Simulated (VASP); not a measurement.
# La2Sc (Fd-3m) in VASP: single point with PBE

Aim: the single point of La2Sc with PBE.

Everything below comes from runs of VASP 6.6.1. Logs are shortened: lines on timing, memory, paths and dates and some standing lists are left out, and cuts for length are marked.

## (1) The cell of the first run

Symmetry: Fd-3m, No. 227, cubic system. Conventional cell: a = 9.254 Å, b = 9.254 Å, c = 9.254 Å, α = 90.00°, β = 90.00°, γ = 90.00°. Within 4.3 Å of La (site symmetry -3m) lie 6 La at 3.27 Å and 6 Sc at 3.84 Å. Sc (site symmetry -43m) has 12 La at 3.84 Å and 4 Sc at 4.01 Å within 5.0 Å.

## (2) Single point, PBE

The input, POSCAR:

```
La2Sc
1.0
    0.0000000000      4.6268970000      4.6268970000
    4.6268970000      0.0000000000      4.6268970000
    4.6268970000      4.6268970000      0.0000000000
La Sc
4 2
Direct
    0.6250000000      0.6250000000      0.6250000000
    0.1250000000      0.6250000000      0.6250000000
    0.6250000000      0.6250000000      0.1250000000
    0.6250000000      0.1250000000      0.6250000000
    0.0000000000      0.0000000000      0.0000000000
    0.2500000000      0.2500000000      0.2500000000
```

The input, INCAR.step1:

```
SYSTEM = La2Sc
  PREC = Accurate
  ENCUT = 400
  EDIFF = 1E-6
  ISMEAR = -1
  SIGMA = 0.0341
  LREAL = .False.
  LASPH = .True.
  NELM = 200
  ALGO = Normal
  ISIF = 2
  LWAVE = .False.
  LCHARG = .True.
  LMAXMIX = 6
  GGA = PE
  NBANDS = 42
  GGA_COMPAT = .False.
  NEDOS = 2001
  LORBIT = 11
```

The input, KPOINTS.step1:

```
Automatic mesh
0
Gamma
  6 6 6
  0 0 0
```

The input, INCAR.step2:

```
SYSTEM = La2Sc
  PREC = Accurate
  ENCUT = 400
  EDIFF = 1E-6
  ISMEAR = -5
  SIGMA = 0.0341
  LREAL = .False.
  LASPH = .True.
  NELM = 200
  ALGO = Normal
  ISIF = 2
  LWAVE = .False.
  LCHARG = .False.
  LMAXMIX = 6
  GGA = PE
  LORBIT = 11
  NEDOS = 1001
  ICHARG = 11
  GGA_COMPAT = .False.
```

The input, KPOINTS.step2:

```
Automatic mesh
0
Gamma
  9 9 9
  0 0 0
```

Potentials or basis: VASP PAW PBE potentials, release 64 (La, Sc_sv).

Run with:

```console
$ cat potpaw_PBE.64/La/POTCAR potpaw_PBE.64/Sc_sv/POTCAR > POTCAR
$ cp INCAR.step1 INCAR
$ cp KPOINTS.step1 KPOINTS
$ mpirun -np 1 vasp_std > vasp.out
$ cp INCAR.step2 INCAR
$ cp KPOINTS.step2 KPOINTS
$ mpirun -np 1 vasp_std > vasp.out
```

OUTCAR:

```text
SYSTEM = La2Sc
   PREC = Accurate
   ENCUT = 400
   EDIFF = 1E-6
   ISMEAR = -5
   LREAL = .False.
   LASPH = .True.
   NELM = 200
   ISIF = 2
   GGA = PE
   LORBIT = 11
   ICHARG = 11

 ion  position               nearest neighbor table
   1  0.625  0.625  0.625-   2 3.27   3 3.27   4 3.27   3 3.27   4 3.27   2 3.27
   2  0.125  0.625  0.625-   1 3.27   3 3.27   4 3.27   1 3.27   3 3.27   4 3.27
   3  0.625  0.625  0.125-   1 3.27   1 3.27   2 3.27   4 3.27   4 3.27   2 3.27
   4  0.625  0.125  0.625-   1 3.27   3 3.27   1 3.27   2 3.27   3 3.27   2 3.27
   5  0.000  0.000  0.000-
   6  0.250  0.250  0.250-

  LATTYP: Found a face centered cubic cell.
 ALAT       =     9.2537940000

  Lattice vectors:

 A1 = (   0.0000000000,   4.6268970000,   4.6268970000)
 A2 = (   4.6268970000,   0.0000000000,   4.6268970000)
 A3 = (   4.6268970000,   4.6268970000,   0.0000000000)

Analysis of symmetry for initial positions (statically):
=====================================================================
 Subroutine PRICEL returns:
 Original cell was already a primitive cell.

 Routine SETGRP: Setting up the symmetry group for a
 face centered cubic supercell.

 Subroutine GETGRP returns: Found 48 space group operations
 (whereof 24 operations were pure point group operations)
 out of a pool of 48 trial point group operations.

The static configuration has the point symmetry T_d .
 The point group associated with its full space group is O_h .

Analysis of symmetry for dynamics (positions and initial velocities):
=====================================================================
 Subroutine PRICEL returns:
 Original cell was already a primitive cell.

 Routine SETGRP: Setting up the symmetry group for a
 face centered cubic supercell.

 Subroutine GETGRP returns: Found 48 space group operations
 (whereof 24 operations were pure point group operations)
 out of a pool of 48 trial point group operations.

The dynamic configuration has the point symmetry T_d .
 The point group associated with its full space group is O_h .

 Subroutine INISYM returns: Found 48 space group operations
 (whereof 24 operations are pure point group operations),
 and found     1 'primitive' translations

----------------------------------------------------------------------------------------

                                     Primitive cell

  volume of cell :     198.1068

  direct lattice vectors                    reciprocal lattice vectors
     0.000000000  4.626897000  4.626897000    -0.108063784  0.108063784  0.108063784
     4.626897000  0.000000000  4.626897000     0.108063784 -0.108063784  0.108063784
     4.626897000  4.626897000  0.000000000     0.108063784  0.108063784 -0.108063784

  length of vectors
     6.543420489  6.543420489  6.543420489     0.187171965  0.187171965  0.187171965

  position of ions in fractional coordinates (direct lattice)
     0.625000000  0.625000000  0.625000000
     0.125000000  0.625000000  0.625000000
     0.625000000  0.625000000  0.125000000
     0.625000000  0.125000000  0.625000000
     0.000000000  0.000000000  0.000000000
     0.250000000  0.250000000  0.250000000

  ion indices of the primitive-cell ions
   primitive index   ion index
                 1           1
                 2           2
                 3           3
                 4           4
                 5           5
                 6           6

----------------------------------------------------------------------------------------

 KPOINTS: Automatic mesh

Automatic generation of k-mesh.
 Grid dimensions read from file:
 generate k-points for:    9    9    9

 Generating k-lattice:

  Cartesian coordinates                     Fractional coordinates (reciprocal lattice)
    -0.012007087  0.012007087  0.012007087     0.111111111  0.000000000  0.000000000
     0.012007087 -0.012007087  0.012007087     0.000000000  0.111111111  0.000000000
     0.012007087  0.012007087 -0.012007087     0.000000000  0.000000000  0.111111111

  Length of vectors
     0.020796885  0.020796885  0.020796885

  Shift w.r.t. Gamma in fractional coordinates (k-lattice)
     0.000000000  0.000000000  0.000000000

 TETIRR: Found    115 inequivalent tetrahedra from     4374

 Subroutine IBZKPT returns following result:
 ===========================================

 Found     35 irreducible k-points:

 Following reciprocal coordinates:
            Coordinates               Weight
  0.000000  0.000000  0.000000      1.000000
  0.111111  0.000000  0.000000      8.000000
  0.222222  0.000000  0.000000      8.000000
  0.333333  0.000000  0.000000      8.000000
  0.444444  0.000000  0.000000      8.000000
  0.111111  0.111111  0.000000      6.000000
[... 16 lines left out ...]
 -0.333333  0.333333  0.000000     12.000000
  0.444444  0.444444  0.000000      6.000000
 [... further k-points ...]
   k-points           NKPTS =     35   k-points in BZ     NKDIM =     35   number of bands    NBANDS=     39
   number of dos      NEDOS =   1001   number of ions     NIONS =      6
   total plane-waves  NPLWV = 110592
   dimension x,y,z NGX =    48 NGY =   48 NGZ =   48
   dimension x,y,z NGXF=    96 NGYF=   96 NGZF=   96
   ions per type =               4   2
   NGX,Y,Z   is equivalent  to a cutoff of  12.20, 12.20, 12.20 a.u.
   NGXF,Y,Z  is equivalent  to a cutoff of  24.39, 24.39, 24.39 a.u.
 SYSTEM =  La2Sc
   PREC   = accura    normal or accurate (medium, high low for compatibility)
   ISTART =      0    job   : 0-new  1-cont  2-samecut
   ICHARG =     11    charge: 1-file 2-atom 10-const
   ISPIN  =      1    spin polarized calculation?
   LNONCOLLINEAR =      F non collinear calculations
   LSORBIT =      F    spin-orbit coupling
   LASPH  =      T    aspherical Exc in radial PAW
   ENCUT  =  400.0 eV  29.40 Ry    5.42 a.u.  10.67 10.67 10.67*2*pi/ulx,y,z
   NELM   =    200;   NELMIN=  2; NELMDL=  0     # of ELM steps
   EDIFF  = 0.1E-05   stopping-criterion for ELM
   LREAL  =      F    real-space projection
   EDIFFG = 0.1E-04   stopping-criterion for IOM
   NSW    =      0    number of steps for IOM
   IBRION =     -1    ionic relax: 0-MD 1-quasi-New 2-CG
   NFREE  =      0    steps in history (QN), initial steepest desc. (CG)
   ISIF   =      2    stress and relaxation
   ISYM   =      2    0-nonsym 1-usesym 2-fastsym
   POTIM  = 0.5000    time-step for ionic-motion
   TEBEG  =    0.0;   TEEND  =   0.0 temperature during run
   PSTRESS=    0.0 pullay stress
   NELECT =      66.0000    total number of electrons
   NUPDOWN=      -1.0000    fix difference up-down
   EMIN   =  10.00;   EMAX   =-10.00  energy-range for DOS
   EFERMI =   0.00;   METHOD = LEGACY
   ISMEAR =    -5;   SIGMA  =   0.03  broadening in eV -4-tet -1-fermi 0-gaus
   EFERMI_NEDOS =   21; number of points for ismear=-14 and -15
   IALGO  =     38    algorithm
   IMIX   =      4    mixing-type and parameters
     AMIX     =   0.40;   BMIX     =  1.00
     AMIX_MAG =   1.60;   BMIX_MAG =  1.00
  volume/ion in A,a.u.               =      33.02       222.82
  Fermi-wavevector in a.u.,A,eV,Ry     =   1.134897  2.144644 17.524173  1.287990
  Thomas-Fermi vector in A             =   2.271601
   LORBIT       =     11    0 simple, 1 ext, 2 COOP (PROOUT), +10 PAW based schemes
   GGA     = PE    functional components
   LHFCALC =     F    Hartree Fock is set to
   AEXX    =    0.0000 exact exchange contribution
   IVDW    =     0    specifies the selected vdW correction
   LEPSILON=     F    determine dielectric tensor
   LRPA    =     F    only Hartree local field effects (RPA)
 non-spin polarized calculation
 Fermi weights with tetrahedron method with Bloechl corrections
  energy-cutoff  :      400.00
  volume of cell :      198.11
 maximum number of plane-waves:      3647
 NGX is ok and might be reduce to    48

 number of electron      66.0000007 magnetization

 Free energy of the ion-electron system (eV)
  ---------------------------------------------------
  ext. energy  EPLUGINS =         0.00000000
  ---------------------------------------------------
  free energy    TOTEN  =       -29.78700179 eV

  energy without entropy =      -29.78700179  energy(sigma->0) =      -29.78700179

 E-fermi :   6.7308     XC(G=0):  -9.5848

 val. band max:        6.7313152958   @ k =  -0.3333   0.4444   0.2222
 cond. band min:       6.7156201598   @ k =   0.4444   0.2222   0.0000
 fundamental gap:     -0.0156951360
 Fermi energy:         6.7308032942

 k-point     1 :       0.0000    0.0000    0.0000
  band No.  band energies     occupation
      1     -43.6784      2.00000
      2     -43.6758      2.00000
      3     -26.0826      2.00000
      4     -25.5259      2.00000
      5     -25.5259      2.00000
      6     -25.5259      2.00000
[... 31 lines left out ...]
     38       7.5183      0.00000
     39       7.5186      0.00000

 k-point     2 :       0.1111    0.0000    0.0000
  band No.  band energies     occupation
      1     -43.6783      2.00000
      2     -43.6759      2.00000
      3     -26.0711      2.00000
      4     -25.5397      2.00000
      5     -25.5260      2.00000
      6     -25.5260      2.00000
[... 31 lines left out ...]
     38       7.5000      0.00000
     39       7.5001      0.00000

 k-point     3 :       0.2222    0.0000    0.0000
  band No.  band energies     occupation
      1     -43.6781      2.00000
      2     -43.6760      2.00000
      3     -26.0390      2.00000
      4     -25.5774      2.00000
      5     -25.5263      2.00000
      6     -25.5263      2.00000
[... 31 lines left out ...]
     38       7.4436      0.00000
     39       7.4436      0.00000

 k-point     4 :       0.3333    0.0000    0.0000
  band No.  band energies     occupation
      1     -43.6778      2.00000
      2     -43.6763      2.00000
      3     -25.9948      2.00000
      4     -25.6281      2.00000
      5     -25.5266      2.00000
      6     -25.5266      2.00000
[... 31 lines left out ...]
     38       7.3420      0.00000
     39       7.3421      0.00000
[... 754 lines left out ...]
     38       7.3034      0.00000
     39       7.4150      0.00000

 k-point    23 :      -0.3333    0.3333    0.0000
  band No.  band energies     occupation
      1     -43.6772      2.00000
      2     -43.6766      2.00000
      3     -25.8849      2.00000
      4     -25.7464      2.00000
      5     -25.5280      2.00000
      6     -25.5274      2.00000
[... 31 lines left out ...]
     38       7.3343      0.00000
     39       7.3637      0.00000

 k-point    24 :       0.4444    0.4444    0.0000
  band No.  band energies     occupation
      1     -43.6772      2.00000
      2     -43.6768      2.00000
      3     -25.8641      2.00000
      4     -25.7677      2.00000
      5     -25.5280      2.00000
      6     -25.5280      2.00000
[... 31 lines left out ...]
     38       7.2493      0.00000
     39       7.7593      0.00000

 [... further k-points ...]

------------------------ aborting loop because EDIFF is reached ----------------------------------------

  FORCE on cell =-STRESS in cart. coord.  units (eV):
  Direction    XX          YY          ZZ          XY          YZ          ZX
  --------------------------------------------------------------------------------------
  -------------------------------------------------------------------------------------
  Total        0.8115937      0.8115937      0.8115937      0.0000000      0.0000000     -0.0000000
  in kB        6.5637158      6.5637158      6.5637158      0.0000000      0.0000000     -0.0000000
  external PRESSURE =       6.5637158 kB  Pullay stress =       0.0000000 kB

 VOLUME and BASIS-vectors are now :
 -----------------------------------------------------------------------------
  energy-cutoff  :      400.00
  volume of cell :      198.11
      direct lattice vectors                 reciprocal lattice vectors
     0.000000000  4.626897000  4.626897000    -0.108063784  0.108063784  0.108063784
     4.626897000  0.000000000  4.626897000     0.108063784 -0.108063784  0.108063784
     4.626897000  4.626897000  0.000000000     0.108063784  0.108063784 -0.108063784

 POSITION                                       TOTAL-FORCE (eV/Angst)
 -----------------------------------------------------------------------------------
      5.78362      5.78362      5.78362         0.000000     -0.000000     -0.000000
      5.78362      3.47017      3.47017         0.000000     -0.000000      0.000000
      3.47017      3.47017      5.78362         0.000000     -0.000000     -0.000000
      3.47017      5.78362      3.47017         0.000000     -0.000000     -0.000000
      0.00000      0.00000      0.00000         0.000000      0.000000     -0.000000
      2.31345      2.31345      2.31345        -0.000000      0.000000      0.000000
 -----------------------------------------------------------------------------------
    total drift:                               -0.000000     -0.000000     -0.000000

  FREE ENERGIE OF THE ION-ELECTRON SYSTEM (eV)
  ---------------------------------------------------
  free  energy   TOTEN  =       -29.7870017904 eV

  energy  without entropy=      -29.7870017904  energy(sigma->0) =      -29.78700179

 total charge

# of ion       s       p       d       f       tot
--------------------------------------------------
    1        2.066   5.528   1.057   0.128   8.778
    2        2.066   5.528   1.057   0.128   8.778
    3        2.066   5.528   1.057   0.128   8.778
    4        2.066   5.528   1.057   0.128   8.778
    5        2.239   6.067   0.851   0.000   9.158
    6        2.239   6.067   0.851   0.000   9.158
--------------------------------------------------
tot         12.743  34.245   5.930   0.511  53.429
```

Wall time 7.5 min (1 thread of Intel Xeon 8481C, shared host); peak memory 0.41 GiB.

Results:

```yaml
Valence_electrons_inside_the_program's_atomic_spheres: La 8.78; Sc 9.16
```

Caveat: spin-orbit coupling is left out, which moves the levels of the heavy elements.
